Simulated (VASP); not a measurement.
# SnO2 (Pbcn) in VASP: notebook

Runs on SnO2. Level: LDA. Tasks: single point.

Program: VASP 6.6.1. These are calculated values, not measurements. Logs are shortened: lines on timing, memory, paths and dates and some standing lists are left out, and cuts for length are marked.

## (1) The cell of the first run

It takes space group Pbcn (No. 60, orthorhombic). The conventional cell has a = 4.651 Å, b = 5.197 Å, c = 5.145 Å, α = 90.00°, β = 90.00°, γ = 90.00°. Within 2.6 Å of Sn (site symmetry 2) lie 6 O at 1.94 to 2.03 Å. O (site symmetry 1) has 4 Sn at 1.94 to 3.10 Å and 12 O at 2.54 to 3.07 Å within 3.1 Å.

## (2) Single point, LDA (10.36 Å³/atom)

INCAR

```
SYSTEM = SnO2
PREC     = Accurate       ! precision mode
ENCUT    = 520            ! plane-wave cutoff, eV
EDIFF    = 1E-7           ! SCF threshold, eV
ISMEAR   = 0              ! smearing method
SIGMA    = 0.05           ! smearing width, eV
LREAL    = .False.        ! projectors in reciprocal space
LASPH    = .True.         ! aspherical terms in the spheres
NELM     = 100            ! most SCF steps
ALGO     = Normal         ! electronic algorithm
ISIF     = 2              ! what is computed and relaxed
LWAVE    = .False.        ! write WAVECAR
LCHARG   = .True.         ! write CHGCAR
GGA      = CA             ! functional
LELF     = .True.         ! ELF
LVHAR    = .True.       
NBANDS   = 64             ! bands
```

KPOINTS

```
regular mesh
0
Gamma
  6 6 6
  0 0 0
```

POSCAR

```
SnO2
1.0
    4.6506181863      0.0000000000      0.0000000000
    0.0000000000      5.1974184465      0.0000000000
    0.0000000000      0.0000000000      5.1452950199
Sn O
4 8
Direct
    0.5000000000      0.6673419135      0.7500000000
    0.0000000000      0.8326580865      0.2500000000
    0.5000000000      0.3326580865      0.2500000000
    0.0000000000      0.1673419135      0.7500000000
    0.7309254637      0.6050162923      0.0776916535
    0.2309254637      0.8949837077      0.9223083465
    0.7690745363      0.8949837077      0.5776916535
    0.2690745363      0.6050162923      0.4223083465
    0.7309254637      0.3949837077      0.5776916535
    0.2309254637      0.1050162923      0.4223083465
    0.7690745363      0.1050162923      0.0776916535
    0.2690745363      0.3949837077      0.9223083465
```

Potentials or basis: VASP PAW LDA potentials, release 64 (Sn_d, O).

Launch:

```
cat potpaw_LDA.64/Sn_d/POTCAR potpaw_LDA.64/O/POTCAR > POTCAR
mpirun -np 1 vasp_std > vasp.out
```

OUTCAR:

```text
SYSTEM = SnO2
   PREC = Accurate
   ENCUT = 520
   EDIFF = 1E-7
   ISMEAR = 0
   LREAL = .False.
   LASPH = .True.
   NELM = 100
   ISIF = 2
   GGA = CA

 ion  position               nearest neighbor table
   1  0.500  0.667  0.750-   6 1.94   7 1.94   9 1.99  12 1.99   5 2.03   8 2.03   3 3.11   3 3.11
                             4 3.49   4 3.49   4 3.49   4 3.49   2 3.57   2 3.57   2 3.57   2 3.57
   2  0.000  0.833  0.250-   5 1.94   8 1.94  10 1.99  11 1.99   7 2.03   6 2.03   4 3.11   4 3.11
                             3 3.49   3 3.49   3 3.49   3 3.49   1 3.57   1 3.57   1 3.57   1 3.57
   3  0.500  0.333  0.250-  10 1.94  11 1.94   5 1.99   8 1.99   9 2.03  12 2.03   1 3.11   1 3.11
                             2 3.49   2 3.49   2 3.49   2 3.49   4 3.57   4 3.57   4 3.57   4 3.57
   4  0.000  0.167  0.750-   9 1.94  12 1.94   6 1.99   7 1.99  11 2.03  10 2.03   2 3.11   2 3.11
                             1 3.49   1 3.49   1 3.49   1 3.49   3 3.57   3 3.57   3 3.57   3 3.57
   5  0.731  0.605  0.078-   2 1.94   3 1.99   1 2.03
   6  0.231  0.895  0.922-   1 1.94   4 1.99   2 2.03
   7  0.769  0.895  0.578-   1 1.94   4 1.99   2 2.03
   8  0.269  0.605  0.422-   2 1.94   3 1.99   1 2.03
   9  0.731  0.395  0.578-   4 1.94   1 1.99   3 2.03
  10  0.231  0.105  0.422-   3 1.94   2 1.99   4 2.03
  11  0.769  0.105  0.078-   3 1.94   2 1.99   4 2.03
  12  0.269  0.395  0.922-   4 1.94   1 1.99   3 2.03

  LATTYP: Found a simple orthorhombic cell.
 ALAT       =     4.6506181863
 B/A-ratio  =     1.1063679738
 C/A-ratio  =     1.1175758229

  Lattice vectors:

 A1 = (  -4.6506181863,   0.0000000000,   0.0000000000)
 A2 = (   0.0000000000,   0.0000000000,   5.1452950199)
 A3 = (   0.0000000000,   5.1974184465,   0.0000000000)

Analysis of symmetry for initial positions (statically):
=====================================================================
 Subroutine PRICEL returns:
 Original cell was already a primitive cell.

 Routine SETGRP: Setting up the symmetry group for a
 simple orthorhombic supercell.

 Subroutine GETGRP returns: Found  8 space group operations
 (whereof  2 operations were pure point group operations)
 out of a pool of  8 trial point group operations.

The static configuration has the point symmetry S_2 .
 The point group associated with its full space group is D_2h.

Analysis of symmetry for dynamics (positions and initial velocities):
=====================================================================
 Subroutine PRICEL returns:
 Original cell was already a primitive cell.

 Routine SETGRP: Setting up the symmetry group for a
 simple orthorhombic supercell.
[... 141 lines left out ...]
   ISMEAR =     0;   SIGMA  =   0.05  broadening in eV -4-tet -1-fermi 0-gaus
   EFERMI_NEDOS =   21; number of points for ismear=-14 and -15
   IALGO  =     38    algorithm
   IMIX   =      4    mixing-type and parameters
     AMIX     =   0.40;   BMIX     =  1.00
     AMIX_MAG =   1.60;   BMIX_MAG =  1.00
  volume/ion in A,a.u.               =      10.36        69.94
  Fermi-wavevector in a.u.,A,eV,Ry     =   1.542350  2.914620 32.366149  2.378845
  Thomas-Fermi vector in A             =   2.648167
   LORBIT       =      0    0 simple, 1 ext, 2 COOP (PROOUT), +10 PAW based schemes
   GGA     = CA    functional components
   LHFCALC =     F    Hartree Fock is set to
   AEXX    =    0.0000 exact exchange contribution
   IVDW    =     0    specifies the selected vdW correction
   LEPSILON=     F    determine dielectric tensor
   LRPA    =     F    only Hartree local field effects (RPA)
 non-spin polarized calculation
 Gauss-broadening in eV      SIGMA  =   0.05
  energy-cutoff  :      520.00
  volume of cell :      124.37
 maximum number of plane-waves:      3377
 NGX is ok and might be reduce to    36

 number of electron     103.9999970 magnetization

 Free energy of the ion-electron system (eV)
  ---------------------------------------------------
  ext. energy  EPLUGINS =         0.00000000
  ---------------------------------------------------
  free energy    TOTEN  =       -82.56029343 eV

  energy without entropy =      -82.56029343  energy(sigma->0) =      -82.56029343

 E-fermi :   7.8742     XC(G=0): -12.5920

 val. band max:        7.6143129815   @ k =   0.0000   0.0000   0.0000
 cond. band min:      10.1943496076   @ k =   0.0000   0.0000   0.0000
 fundamental gap:      2.5800366261
 Fermi energy:         7.8741945414

 k-point     1 :       0.0000    0.0000    0.0000
  band No.  band energies     occupation
      1     -13.4733      2.00000
      2     -13.3753      2.00000
      3     -13.2696      2.00000
      4     -12.5853      2.00000
      5     -12.4538      2.00000
      6     -12.4123      2.00000
[... 1597 lines left out ...]
     63      19.2879      0.00000
     64      19.3128      0.00000

 [... further k-points ...]

------------------------ aborting loop because EDIFF is reached ----------------------------------------

  FORCE on cell =-STRESS in cart. coord.  units (eV):
  Direction    XX          YY          ZZ          XY          YZ          ZX
  --------------------------------------------------------------------------------------
  -------------------------------------------------------------------------------------
  Total       23.0992107     35.4250769     20.8954534      0.0000000      0.0000000      0.0000000
  in kB      297.5768017    456.3654241    269.1867818      0.0000000      0.0000000      0.0000000
  external PRESSURE =     341.0430026 kB  Pullay stress =       0.0000000 kB

 VOLUME and BASIS-vectors are now :
 -----------------------------------------------------------------------------
  energy-cutoff  :      520.00
  volume of cell :      124.37
      direct lattice vectors                 reciprocal lattice vectors
     4.650618186  0.000000000  0.000000000     0.215025177  0.000000000  0.000000000
     0.000000000  5.197418447  0.000000000     0.000000000  0.192403211  0.000000000
     0.000000000  0.000000000  5.145295020     0.000000000  0.000000000  0.194352315

 POSITION                                       TOTAL-FORCE (eV/Angst)
 -----------------------------------------------------------------------------------
      2.32531      3.46846      3.85897        -0.000000      0.641498      0.000000
      0.00000      4.32767      1.28632        -0.000000     -0.641498      0.000000
      2.32531      1.72896      1.28632        -0.000000     -0.641498      0.000000
      0.00000      0.86975      3.85897        -0.000000      0.641498      0.000000
      3.39926      3.14452      0.39975         0.105958     -0.115695     -0.536135
      1.07395      4.65160      4.74555         0.105958      0.115695      0.536135
      3.57667      4.65160      2.97239        -0.105958      0.115695     -0.536135
      1.25136      3.14452      2.17290        -0.105958     -0.115695      0.536135
      3.39926      2.05290      2.97239         0.105958      0.115695     -0.536135
      1.07395      0.54581      2.17290         0.105958     -0.115695      0.536135
      3.57667      0.54581      0.39975        -0.105958     -0.115695     -0.536135
      1.25136      2.05290      4.74555        -0.105958      0.115695      0.536135
 -----------------------------------------------------------------------------------
    total drift:                                0.000000      0.000000      0.000000

  FREE ENERGIE OF THE ION-ELECTRON SYSTEM (eV)
  ---------------------------------------------------
  free  energy   TOTEN  =       -82.5602934287 eV

  energy  without entropy=      -82.5602934287  energy(sigma->0) =      -82.56029343
```

OSZICAR:

```text
N       E                     dE             d eps       ncg     rms          rms(c)
DAV:   1     0.162720977630E+04    0.16272E+04   -0.48227E+04  9584   0.272E+03
DAV:   2     0.257141719556E+03   -0.13701E+04   -0.12931E+04  8568   0.829E+02
DAV:   3    -0.674633682954E+02   -0.32461E+03   -0.31770E+03  8728   0.291E+02
DAV:   4    -0.951256638002E+02   -0.27662E+02   -0.27380E+02 10224   0.941E+01
DAV:   5    -0.959042633755E+02   -0.77860E+00   -0.77597E+00  9752   0.161E+01    0.245E+01
DAV:   6    -0.825691193701E+02    0.13335E+02   -0.41645E+01 13248   0.713E+01    0.945E+00
DAV:   7    -0.827448157217E+02   -0.17570E+00   -0.57888E+00  9280   0.103E+01    0.511E+00
DAV:   8    -0.826072382329E+02    0.13758E+00   -0.81516E-01 11688   0.881E+00    0.125E+00
DAV:   9    -0.825600101212E+02    0.47228E-01   -0.25398E-01 12448   0.645E+00    0.303E-01
DAV:  10    -0.825602233945E+02   -0.21327E-03   -0.19210E-02 10440   0.956E-01    0.124E-01
DAV:  11    -0.825603159380E+02   -0.92544E-04   -0.15166E-03 11992   0.338E-01    0.347E-02
DAV:  12    -0.825603121063E+02    0.38318E-05   -0.13099E-04 12080   0.129E-01    0.269E-02
DAV:  13    -0.825602921082E+02    0.19998E-04   -0.77928E-05 12320   0.126E-01    0.524E-03
DAV:  14    -0.825602936297E+02   -0.15215E-05   -0.15348E-05  9512   0.195E-02    0.501E-03
DAV:  15    -0.825602934528E+02    0.17690E-06   -0.85147E-07 11776   0.102E-02    0.216E-03
DAV:  16    -0.825602934287E+02    0.24014E-07   -0.18320E-07  6056   0.235E-03
   1 F= -.82560293E+02 E0= -.82560293E+02  d E =-.244734E-15
```

Run time: 14 min. Hardware: 1 thread of Intel Xeon (Emerald Rapids), shared host; peak memory 0.43 GiB.

What came out:

- Free energy: -82.5603 eV
- Pressure: 34.1 GPa
- Largest force: 0.641 eV/Å
- Band gap on the k mesh: 2.58 eV

Forces in eV/Å, atoms in the order of the input:
```
Sn   0.000  0.641  0.000
Sn   0.000 -0.641  0.000
Sn   0.000 -0.641  0.000
Sn   0.000  0.641  0.000
O    0.106 -0.116 -0.536
O    0.106  0.116  0.536
O   -0.106  0.116 -0.536
O   -0.106 -0.116  0.536
O    0.106  0.116 -0.536
O    0.106 -0.116  0.536
O   -0.106 -0.116 -0.536
O   -0.106  0.116  0.536
```

Levels at points of the mesh, in eV from the valence-band top:
| k point | band 50 | band 51 | band 52 | band 53 | band 54 | band 55 |
| --- | --- | --- | --- | --- | --- | --- |
| (0.00, 0.00, 0.00) | -0.59 | -0.06 | 0.00 | 2.58 | 7.07 | 7.13 |
| (0.50, 0.00, 0.00) | -0.44 | -0.14 | -0.14 | 5.63 | 5.63 | 6.06 |
| (0.00, 0.50, 0.00) | -1.29 | -0.55 | -0.55 | 5.18 | 5.18 | 8.09 |
| (0.50, 0.50, 0.00) | -0.86 | -0.70 | -0.70 | 6.05 | 6.05 | 6.97 |
| (0.00, 0.00, 0.50) | -0.76 | -0.05 | -0.05 | 5.57 | 5.57 | 6.90 |
| (0.50, 0.00, 0.50) | -0.32 | -0.32 | -0.32 | 5.92 | 5.92 | 5.92 |
| (0.00, 0.50, 0.50) | -0.76 | -0.76 | -0.76 | 6.60 | 6.60 | 6.60 |
| (0.50, 0.50, 0.50) | -0.88 | -0.88 | -0.88 | 6.53 | 6.53 | 6.53 |

Caveat: the stress differs along the axes, from 27 to 46 GPa; spin-orbit coupling is left out, which moves the levels of the heavy elements.

## (3) Single point, LDA (10.36 Å³/atom)

INCAR

```
SYSTEM = SnO2
ALGO = Normal
EDIFF = 1E-6
ENCUT = 520
ISIF = 2
ISMEAR = 0
LASPH = .True.
LCHARG = .True.
LELF = .True.
LREAL = .False.
LVHAR = .True.
LWAVE = .False.
NBANDS = 64
NELM = 60
PREC = Accurate
SIGMA = 0.05
```

KPOINTS

```
k-points
0
Gamma
  6 6 6
  0 0 0
```

Changes to POSCAR since step 2:

```diff
@@ -2,5 +2,5 @@
 1.0
-    4.6506181863      0.0000000000      0.0000000000
-    0.0000000000      5.1974184465      0.0000000000
-    0.0000000000      0.0000000000      5.1452950199
+    4.6093725040      0.0000000000      0.0000000000
+    0.0000000000      5.2908499015      0.0000000000
+    0.0000000000      0.0000000000      5.0996621179
 Sn O
```

Potentials or basis: VASP PAW LDA potentials, release 64 (Sn_d, O).

Launch:

```
cat potpaw_LDA.64/Sn_d/POTCAR potpaw_LDA.64/O/POTCAR > POTCAR
mpirun -np 1 vasp_std > vasp.out
```

OUTCAR:

```text
SYSTEM = SnO2
   EDIFF = 1E-6
   ENCUT = 520
   ISIF = 2
   ISMEAR = 0
   LASPH = .True.
   LREAL = .False.
   NELM = 60
   PREC = Accurate

 ion  position               nearest neighbor table
   1  0.500  0.667  0.750-   6 1.94   7 1.94   9 2.00  12 2.00   5 2.01   8 2.01   3 3.10   3 3.10
                             4 3.51   4 3.51   4 3.51   4 3.51   2 3.55   2 3.55   2 3.55   2 3.55
   2  0.000  0.833  0.250-   5 1.94   8 1.94  10 2.00  11 2.00   7 2.01   6 2.01   4 3.10   4 3.10
                             3 3.51   3 3.51   3 3.51   3 3.51   1 3.55   1 3.55   1 3.55   1 3.55
   3  0.500  0.333  0.250-  10 1.94  11 1.94   5 2.00   8 2.00   9 2.01  12 2.01   1 3.10   1 3.10
                             2 3.51   2 3.51   2 3.51   2 3.51   4 3.55   4 3.55   4 3.55   4 3.55
   4  0.000  0.167  0.750-   9 1.94  12 1.94   6 2.00   7 2.00  11 2.01  10 2.01   2 3.10   2 3.10
                             1 3.51   1 3.51   1 3.51   1 3.51   3 3.55   3 3.55   3 3.55   3 3.55
   5  0.731  0.605  0.078-   2 1.94   3 2.00   1 2.01
   6  0.231  0.895  0.922-   1 1.94   4 2.00   2 2.01
   7  0.769  0.895  0.578-   1 1.94   4 2.00   2 2.01
   8  0.269  0.605  0.422-   2 1.94   3 2.00   1 2.01
   9  0.731  0.395  0.578-   4 1.94   1 2.00   3 2.01
  10  0.231  0.105  0.422-   3 1.94   2 2.00   4 2.01
  11  0.769  0.105  0.078-   3 1.94   2 2.00   4 2.01
  12  0.269  0.395  0.922-   4 1.94   1 2.00   3 2.01

  LATTYP: Found a simple orthorhombic cell.
 ALAT       =     4.6093725040
 B/A-ratio  =     1.1063679738
 C/A-ratio  =     1.1478460239

  Lattice vectors:

 A1 = (  -4.6093725040,   0.0000000000,   0.0000000000)
 A2 = (   0.0000000000,   0.0000000000,   5.0996621179)
 A3 = (   0.0000000000,   5.2908499015,   0.0000000000)

Analysis of symmetry for initial positions (statically):
=====================================================================
 Subroutine PRICEL returns:
 Original cell was already a primitive cell.

 Routine SETGRP: Setting up the symmetry group for a
 simple orthorhombic supercell.

 Subroutine GETGRP returns: Found  8 space group operations
[... 172 lines left out ...]
  energy-cutoff  :      520.00
  volume of cell :      124.37
 maximum number of plane-waves:      3396
 NGX is ok and might be reduce to    36

 number of electron     104.0000023 magnetization

 Free energy of the ion-electron system (eV)
  ---------------------------------------------------
  ext. energy  EPLUGINS =         0.00000000
  ---------------------------------------------------
  free energy    TOTEN  =       -82.75430547 eV

  energy without entropy =      -82.75430547  energy(sigma->0) =      -82.75430547

 E-fermi :   7.7384     XC(G=0): -12.5910

 val. band max:        7.4857221407   @ k =   0.0000   0.0000   0.0000
 cond. band min:      10.2301227009   @ k =   0.0000   0.0000   0.0000
 fundamental gap:      2.7444005602
 Fermi energy:         7.7384427637

 k-point     1 :       0.0000    0.0000    0.0000
  band No.  band energies     occupation
      1     -13.4770      2.00000
      2     -13.3566      2.00000
      3     -13.2437      2.00000
      4     -12.6469      2.00000
      5     -12.4820      2.00000
      6     -12.3695      2.00000
[... 1597 lines left out ...]
     63      19.2597      0.00000
     64      19.2864      0.00000

 [... further k-points ...]

------------------------ aborting loop because EDIFF is reached ----------------------------------------

  FORCE on cell =-STRESS in cart. coord.  units (eV):
  Direction    XX          YY          ZZ          XY          YZ          ZX
  --------------------------------------------------------------------------------------
  -------------------------------------------------------------------------------------
  Total       23.9912209     32.0963563     23.4291726      0.0000000      0.0000000     -0.0000000
  in kB      309.0681704    413.4830050    301.8275535      0.0000000      0.0000000     -0.0000000
  external PRESSURE =     341.4595763 kB  Pullay stress =       0.0000000 kB

 VOLUME and BASIS-vectors are now :
 -----------------------------------------------------------------------------
  energy-cutoff  :      520.00
  volume of cell :      124.37
      direct lattice vectors                 reciprocal lattice vectors
     4.609372504  0.000000000  0.000000000     0.216949270  0.000000000  0.000000000
     0.000000000  5.290849901  0.000000000     0.000000000  0.189005551  0.000000000
     0.000000000  0.000000000  5.099662118     0.000000000  0.000000000  0.196091423

 POSITION                                       TOTAL-FORCE (eV/Angst)
 -----------------------------------------------------------------------------------
      2.30469      3.53081      3.82475         0.000000      0.558047     -0.000000
      0.00000      4.40547      1.27492         0.000000     -0.558047     -0.000000
      2.30469      1.76004      1.27492         0.000000     -0.558047     -0.000000
      0.00000      0.88538      3.82475         0.000000      0.558047     -0.000000
      3.36911      3.20105      0.39620         0.207823     -0.153927     -0.360269
      1.06442      4.73522      4.70346         0.207823      0.153927      0.360269
      3.54495      4.73522      2.94603        -0.207823      0.153927     -0.360269
      1.24026      3.20105      2.15363        -0.207823     -0.153927      0.360269
      3.36911      2.08980      2.94603         0.207823      0.153927     -0.360269
      1.06442      0.55563      2.15363         0.207823     -0.153927      0.360269
      3.54495      0.55563      0.39620        -0.207823     -0.153927     -0.360269
      1.24026      2.08980      4.70346        -0.207823      0.153927      0.360269
 -----------------------------------------------------------------------------------
    total drift:                                0.000000      0.000000     -0.000000

  FREE ENERGIE OF THE ION-ELECTRON SYSTEM (eV)
  ---------------------------------------------------
  free  energy   TOTEN  =       -82.7543054660 eV

  energy  without entropy=      -82.7543054660  energy(sigma->0) =      -82.75430547
```

Run time: 13 min. Hardware: 1 thread of Intel Xeon (Emerald Rapids), shared host; peak memory 0.44 GiB.

What came out:

```yaml
Free_energy: -82.7543 eV
Pressure: 34.1 GPa
Largest_force: 0.558 eV/Å
Band_gap_on_the_k_mesh: 2.74 eV
```

Forces in eV/Å, atoms in the order of the input:
```
Sn   0.000  0.558  0.000
Sn   0.000 -0.558  0.000
Sn   0.000 -0.558  0.000
Sn   0.000  0.558  0.000
O    0.208 -0.154 -0.360
O    0.208  0.154  0.360
O   -0.208  0.154 -0.360
O   -0.208 -0.154  0.360
O    0.208  0.154 -0.360
O    0.208 -0.154  0.360
O   -0.208 -0.154 -0.360
O   -0.208  0.154  0.360
```

Stress tensor (GPa, compression positive):
```
30.91  0.00  0.00
 0.00 41.35  0.00
 0.00  0.00 30.18
```

Levels at points of the mesh, in eV from the valence-band top:
```
           k point  band 49  band 50  band 51  band 52  band 53  band 54  band 55  band 56
(0.00, 0.00, 0.00)    -0.61    -0.52    -0.09     0.00     2.74     7.31     7.32     7.62
(0.50, 0.00, 0.00)    -0.43    -0.43    -0.13    -0.13     5.78     5.78     6.28     6.28
(0.00, 0.50, 0.00)    -1.16    -1.16    -0.39    -0.39     5.36     5.36     8.21     8.21
(0.50, 0.50, 0.00)    -0.73    -0.73    -0.53    -0.53     6.23     6.23     7.20     7.20
(0.00, 0.00, 0.50)    -0.61    -0.61    -0.07    -0.07     5.74     5.74     7.11     7.11
(0.50, 0.00, 0.50)    -0.32    -0.32    -0.32    -0.32     6.08     6.08     6.08     6.08
(0.00, 0.50, 0.50)    -0.61    -0.61    -0.61    -0.61     6.79     6.79     6.79     6.79
(0.50, 0.50, 0.50)    -0.72    -0.72    -0.72    -0.72     6.68     6.68     6.68     6.68
```

Caveat: the stress differs along the axes, from 30 to 41 GPa; spin-orbit coupling is left out, which moves the levels of the heavy elements.

(Continued in part 2 of 2.)
